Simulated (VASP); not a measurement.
# Al15TeN15 (a cell with a defect) in VASP: further runs, part 2 of 2

VASP 6.6.1. The steps go on from the part before.

**3. Single point, PBE**

Input file INCAR:

```
ALGO = Normal ; EDIFF = 1E-6
ENCUT = 520 ; GGA = PE
GGA_COMPAT = False ; ISIF = 2
ISMEAR = -1 ; LASPH = True
LCHARG = True ; LELF = True
LREAL = Auto ; LVHAR = True
LWAVE = False ; NBANDS = 84
NELECT = 128.0 ; NELM = 120
PREC = Accurate ; SIGMA = 0.01
```

Input file KPOINTS:

```
k-points
0
Gamma
  1 1 1
```

Input file POSCAR:

```
Al15TeN15
1.0
    6.2595139128      0.0000000578      0.0000000000
   -3.1297570064      5.4208980350      0.0000000000
    0.0000000000      0.0000000000     10.0348065929
Al Te N
15 1 15
Direct
    0.3307474556      0.1687271658      0.2232216762
    0.3392387059      0.1601714892      0.7493603604
    0.1670586149      0.3319750915      0.9799135016
    0.3309420025      0.6646236764      0.2497161479
    0.1563880970      0.7993580706      0.5068000897
    0.3392602148      0.6595356608      0.7523363916
    0.1675917063      0.8270181043      0.9973001574
    0.8345661907      0.1683098127      0.2499709235
    0.6997870255      0.3427787727      0.5068694347
    0.8403037416      0.1602577276      0.7520239053
    0.6723671722      0.3315017183      0.9972729932
    0.8339805380      0.6660901473      0.2534094669
    0.6618108359      0.8368511724      0.4957859944
    0.8352877231      0.6637436707      0.7511179177
    0.6686020414      0.8306945588      1.0030446458
    0.2696373787      0.2295872793      0.4622034957
    0.1623946424      0.3358349462      0.1718827424
    0.3393588790      0.1598754450      0.9430566607
    0.1730753075      0.3273556006      0.7314955235
    0.3439135393      0.6974850372      0.4302441186
    0.1626037925      0.8264798352      0.1833357800
    0.3424138616      0.6756507037      0.9417146870
    0.1684286382      0.8183665804      0.6977692845
    0.8011070607      0.1547007886      0.4304720784
    0.6735799514      0.3376069576      0.1833026398
    0.8233367350      0.1565074350      0.9412877200
    0.6806414834      0.3304224903      0.6977428413
    0.8299769731      0.6692276723      0.4428439192
    0.6699332979      0.8295738862      0.1886573983
    0.8329521214      0.6658898683      0.9389350265
    0.6712741818      0.8277940979      0.6902058739
```

Potentials or basis: VASP PAW PBE potentials, release 64 (Al, Te, N).

On the command line:

```bash
$ cat potpaw_PBE.64/Al/POTCAR potpaw_PBE.64/Te/POTCAR potpaw_PBE.64/N/POTCAR > POTCAR
$ mpirun -np 1 vasp_gam > vasp.out
```

It took 1.7 min on 1 thread of Intel Xeon 8481C, shared host; peak memory 0.41 GiB.

Results (log left out):

```yaml
Free_energy: -193.0240 eV
Largest_force: 2.329 eV/Å
```

Forces on the atoms (eV/Å):
```
Al   0.149 -0.061 -1.127
Al   0.029 -0.025 -0.267
Al  -0.140  0.075 -0.433
Al   0.221  0.220 -0.318
Al  -0.348 -0.291 -0.073
Al   0.061 -0.198 -0.208
Al   0.010  0.135 -0.427
Al  -0.097 -0.300 -0.331
Al   0.076  0.447 -0.082
Al   0.209  0.049 -0.207
Al  -0.126 -0.077 -0.425
Al   0.061 -0.052 -0.588
Al  -0.619  0.354 -0.613
Al   0.258 -0.154 -0.366
Al  -0.259  0.139 -0.442
Te  -0.593  0.344  1.825
N   -0.115  0.108  0.255
N    0.196 -0.114  0.497
N   -0.199  0.051  1.662
N    0.530  1.302 -0.576
N   -0.287  0.249  0.517
N    0.238 -0.060  0.263
N   -0.140  0.086  0.193
N   -0.859 -1.101 -0.570
N   -0.377  0.078  0.526
N    0.193 -0.161  0.278
N   -0.125  0.104  0.188
N    2.018 -1.160  0.060
N    0.127 -0.085  0.620
N    0.196 -0.090  0.274
N   -0.287  0.185 -0.104
```

Levels at points of the mesh, in eV from the Fermi level:
```csv
k point,band 61,band 62,band 63,band 64,band 65,band 66,band 67,band 68
"(0.00, 0.00, 0.00)",-2.52,-2.22,-0.64,-0.27,1.06,1.73,1.76,1.90
```

Caveat: the k points lie up to 1.16 Å⁻¹ apart, too coarse for converged energies, forces and pressures; the cell carries a net charge on a neutralising background, which shifts energy and pressure; the cell is charged against a uniform background, so pressure and absolute levels hang on convention; spin-orbit coupling is left out, which moves the levels of the heavy elements.

**4. Single point, PBE, collinear spin**

Input file INCAR:

```
SYSTEM = Al15TeN15
PREC = Accurate
ENCUT = 520
EDIFF = 1E-6
ISMEAR = -1
SIGMA = 0.01
LREAL = Auto
LASPH = .True.
NELM = 200
ALGO = Normal
ISIF = 2
LWAVE = .False.
LCHARG = .False.
ISPIN = 2
MAGMOM = 0 0 0 0 0 0 0 0 0 0 0 0 0 0 0 0.26 0 0 0.04 0.17 0 0 0 0.18 0 0 0 0 0 0 0
LORBIT = 11
NUPDOWN = 1.0
GGA = PE
NELECT = 127.0
NBANDS = 88
GGA_COMPAT = .False.
```

Input file KPOINTS:

```
regular mesh
0
Gamma
  1 1 1
  0 0 0
```

Input file POSCAR:

```
Al15TeN15
1.0
    6.2595139128      0.0000000578      0.0000000000
   -3.1297570064      5.4208980350      0.0000000000
    0.0000000000      0.0000000000     10.0348065929
Al Te N
15 1 15
Direct
    0.3284327537      0.1726244431      0.2197879856
    0.3400294653      0.1612511710      0.7526487414
    0.1664579807      0.3348045766      0.9852503292
    0.3332904382      0.6696809017      0.2478261013
    0.1546520960      0.8011249286      0.5096711147
    0.3403168555      0.6592735377      0.7526170583
    0.1677122502      0.8281373614      0.9978331690
    0.8319720722      0.1681911310      0.2479219026
    0.7005551656      0.3468161874      0.5096964666
    0.8424802804      0.1612038231      0.7523926798
    0.6730216314      0.3333192599      0.9977906115
    0.8339602311      0.6677090737      0.2522152356
    0.6666003798      0.8348370474      0.4997651102
    0.8366969936      0.6641592484      0.7530195738
    0.6692133793      0.8320778437      1.0020319460
    0.2631727535      0.2382404280      0.4621226926
    0.1604010238      0.3404179694      0.1747929833
    0.3379138167      0.1631993128      0.9449512319
    0.1747999479      0.3275194512      0.7201997927
    0.3472940458      0.6966520663      0.4324527972
    0.1638016388      0.8300864678      0.1851998066
    0.3412086759      0.6746326896      0.9413219427
    0.1706469101      0.8203536635      0.6976376932
    0.8061182041      0.1546588201      0.4326714685
    0.6713102357      0.3376228175      0.1852714011
    0.8264921724      0.1599269985      0.9410355125
    0.6804188101      0.3299893023      0.6976220772
    0.8322423815      0.6691514438      0.4422725454
    0.6700246407      0.8317076473      0.1887062286
    0.8339153319      0.6670157485      0.9401628319
    0.6731255698      0.8280988887      0.6909096207
```

Potentials or basis: VASP PAW PBE potentials, release 64 (Al, Te, N).

On the command line:

```bash
$ cat potpaw_PBE.64/Al/POTCAR potpaw_PBE.64/Te/POTCAR potpaw_PBE.64/N/POTCAR > POTCAR
$ mpirun -np 1 vasp_gam > vasp.out
```

OUTCAR:

```text
SYSTEM = Al15TeN15
   PREC = Accurate
   ENCUT = 520
   EDIFF = 1E-6
   ISMEAR = -1
   LREAL = Auto
   LASPH = .True.
   NELM = 200
   ISIF = 2
   ISPIN = 2
   LORBIT = 11
   NUPDOWN = 1.0
   GGA = PE
   NELECT = 127.0

 ion  position               nearest neighbor table
   1  0.328  0.173  0.220-  17 1.88  21 1.89  25 1.89  16 2.53   7 2.91  11 2.91   3 2.94   8 3.11
                             4 3.11  12 3.15  12 3.15   4 3.18   8 3.18
   2  0.340  0.161  0.753-  19 1.83  27 1.93  23 1.93  18 1.93   3 3.00  16 3.03  11 3.05   7 3.05
                            10 3.11   6 3.12   5 3.12   9 3.12  14 3.13  14 3.13   6 3.14  10 3.15
   3  0.166  0.335  0.985-  22 1.89  26 1.90  17 1.90  18 1.90   6 2.92  10 2.92   1 2.94   2 3.00
                            11 3.09   7 3.09  15 3.13  15 3.13   7 3.18  11 3.18   8 3.20   4 3.20
   4  0.333  0.670  0.248-  20 1.86  21 1.90  29 1.92  17 1.93   7 3.06  15 3.07  13 3.11   1 3.11
                            12 3.12   8 3.12   5 3.12   8 3.14  12 3.14   1 3.18   3 3.20  16 3.31
   5  0.155  0.801  0.510-  20 1.81  28 1.88  23 1.89  16 2.51   9 2.84  14 2.99   6 3.02  13 3.11
                            12 3.12   4 3.12   2 3.12  13 3.17
   6  0.340  0.659  0.753-  19 1.83  23 1.88  22 1.90  31 1.91   3 2.92   5 3.02  15 3.07   7 3.08
                            14 3.09  13 3.09   2 3.12  10 3.12  10 3.14   2 3.14  14 3.17
   7  0.168  0.828  0.998-  22 1.86  21 1.88  18 1.89  30 1.90   1 2.91  14 3.04   2 3.05   4 3.06
                             6 3.08   3 3.09  11 3.10  15 3.13  12 3.13  15 3.13  11 3.16   3 3.18
   8  0.832  0.168  0.248-  24 1.86  25 1.90  29 1.92  17 1.93  11 3.06  15 3.07   1 3.11  13 3.11
                            12 3.12   4 3.12   9 3.12   4 3.14  12 3.14   1 3.18   3 3.20  16 3.30
   9  0.701  0.347  0.510-  24 1.81  28 1.88  27 1.89  16 2.51   5 2.84  14 2.99  10 3.02  13 3.11
                            12 3.12   8 3.12   2 3.12  13 3.17
  10  0.842  0.161  0.752-  19 1.83  27 1.88  26 1.90  31 1.91   3 2.92   9 3.02  15 3.08  11 3.08
                            13 3.09  14 3.09   2 3.11   6 3.12   6 3.14   2 3.15  14 3.17
  11  0.673  0.333  0.998-  26 1.86  25 1.88  18 1.89  30 1.90   1 2.91  14 3.04   2 3.05   8 3.06
                            10 3.08   3 3.09   7 3.10  15 3.13  12 3.13  15 3.13   7 3.16   3 3.18
  12  0.834  0.668  0.252-  29 1.89  28 1.91  21 1.91  25 1.91  13 3.08  15 3.08   5 3.12   9 3.12
                             4 3.12   8 3.12   7 3.13  11 3.13   8 3.14   4 3.14   1 3.15   1 3.15
  13  0.667  0.835  0.500-  20 1.86  24 1.86  28 1.89  31 1.92  12 3.08  10 3.09   6 3.09   9 3.11
                             5 3.11   8 3.11   4 3.11  14 3.14   5 3.17   9 3.17  16 3.32  16 3.32
[... 425 lines left out ...]
  FORCE on cell =-STRESS in cart. coord.  units (eV):
  Direction    XX          YY          ZZ          XY          YZ          ZX
  --------------------------------------------------------------------------------------
  -------------------------------------------------------------------------------------
  Total       34.1391222     38.5506186     17.1312706      3.5929451     -2.3178624      3.9647801
  in kB      160.6357024    181.3932316     80.6082146     16.9059784    -10.9062986     18.6555833
  external PRESSURE =     140.8790495 kB  Pullay stress =       0.0000000 kB

 VOLUME and BASIS-vectors are now :
 -----------------------------------------------------------------------------
  energy-cutoff  :      520.00
  volume of cell :      340.50
      direct lattice vectors                 reciprocal lattice vectors
     6.259513913  0.000000058  0.000000000     0.159756813  0.092235641  0.000000000
    -3.129757006  5.420898035  0.000000000    -0.000000002  0.184471279  0.000000000
     0.000000000  0.000000000 10.034806593     0.000000000  0.000000000  0.099653141

 POSITION                                       TOTAL-FORCE (eV/Angst)
 -----------------------------------------------------------------------------------
      1.51556      0.93578      2.20553         0.240380     -0.118360     -0.960179
      1.62374      0.87413      7.55268        -0.041874      0.004893     -0.317412
     -0.00591      1.81494      9.88680        -0.158936      0.079889     -0.500090
     -0.00970      3.63027      2.48689         0.116101      0.062100     -0.347989
     -1.53928      4.34282      5.11445        -0.324711     -0.523318     -0.143640
      0.06685      3.57385      7.55237         0.068190     -0.231564     -0.268998
[... 23 lines left out ...]
      3.13231      3.61582      9.43435         0.221705     -0.123808      0.303932
      1.62169      4.48904      6.93314        -0.264876      0.172885     -0.000242
 -----------------------------------------------------------------------------------
    total drift:                                0.006307     -0.002888      0.008368

  FREE ENERGIE OF THE ION-ELECTRON SYSTEM (eV)
  ---------------------------------------------------
  free  energy   TOTEN  =      -201.9387254658 eV

  energy  without entropy=     -201.9387254657  energy(sigma->0) =     -201.93872547

 total charge

# of ion       s       p       d       tot
------------------------------------------
    1        0.348   0.454   0.000   0.802
    2        0.340   0.447   0.000   0.787
    3        0.335   0.451   0.000   0.786
    4        0.345   0.442   0.000   0.788
    5        0.369   0.463   0.000   0.832
    6        0.348   0.465   0.000   0.814
[... 23 lines left out ...]
   30        1.197   2.703   0.000   3.900
   31        1.196   2.687   0.000   3.883
--------------------------------------------------
tot         24.621  49.295   0.089  74.005

 magnetization (x)

# of ion       s       p       d       tot
------------------------------------------
    1        0.002   0.001   0.000   0.003
    2        0.001   0.000   0.000   0.001
    3        0.000   0.000   0.000   0.000
    4       -0.000   0.001   0.000   0.000
    5        0.001   0.002   0.000   0.003
    6       -0.000  -0.000   0.000  -0.000
[... 23 lines left out ...]
   30        0.000   0.001   0.000   0.001
   31       -0.000  -0.001   0.000  -0.001
--------------------------------------------------
tot          0.096   0.579  -0.000   0.675
```

It took 2.3 min on 1 thread of Intel Xeon 8481C, shared host; peak memory 0.56 GiB.

Results:

| Property | Result |
| --- | --- |
| Free energy | -201.9387 eV |
| Largest force | 2.326 eV/Å |
| Net moment | 1.00 μB per cell |
| Site moments | Al +0.00, -0.00 (each value once); Te +0.30; N +0.00, -0.00, +0.03, +0.15, +0.16 (each value once) μB |
| Valence electrons inside the program's atomic spheres | Al 0.80, 0.79, 0.83, 0.81, 0.78 (each value once); Te 3.63; N 3.88, 3.89, 3.87, 3.85, 3.91, 3.90 (each value once) |

Forces on the atoms (eV/Å):
```
Al   0.240 -0.118 -0.960
Al  -0.042  0.005 -0.317
Al  -0.159  0.080 -0.500
Al   0.116  0.062 -0.348
Al  -0.325 -0.523 -0.144
Al   0.068 -0.232 -0.269
Al  -0.004  0.112 -0.392
Al  -0.017 -0.130 -0.365
Al   0.289  0.547 -0.144
Al   0.245  0.051 -0.257
Al  -0.101 -0.050 -0.379
Al   0.131 -0.091 -0.543
Al  -0.474  0.267 -0.386
Al   0.227 -0.129 -0.398
Al  -0.246  0.144 -0.453
Te  -0.318  0.169  1.274
N   -0.137  0.115  0.238
N    0.189 -0.110  0.555
N   -0.244  0.087  1.421
N   -0.165  0.687 -0.306
N   -0.267  0.308  0.420
N    0.248 -0.029  0.324
N   -0.170  0.166  0.238
N   -0.655 -0.190 -0.288
N   -0.406  0.062  0.426
N    0.170 -0.190  0.335
N   -0.205  0.094  0.221
N    2.007 -1.173  0.090
N    0.047 -0.039  0.604
N    0.222 -0.124  0.304
N   -0.265  0.173  0.000
```

Caveat: the k points lie up to 1.16 Å⁻¹ apart, too coarse for converged energies, forces and pressures; the cell carries a net charge on a neutralising background, which shifts energy and pressure; the cell is charged against a uniform background, so pressure and absolute levels hang on convention; spin-orbit coupling is left out, which moves the levels of the heavy elements; the total moment is fixed, so each spin has its own Fermi level and the state may be an excited one.
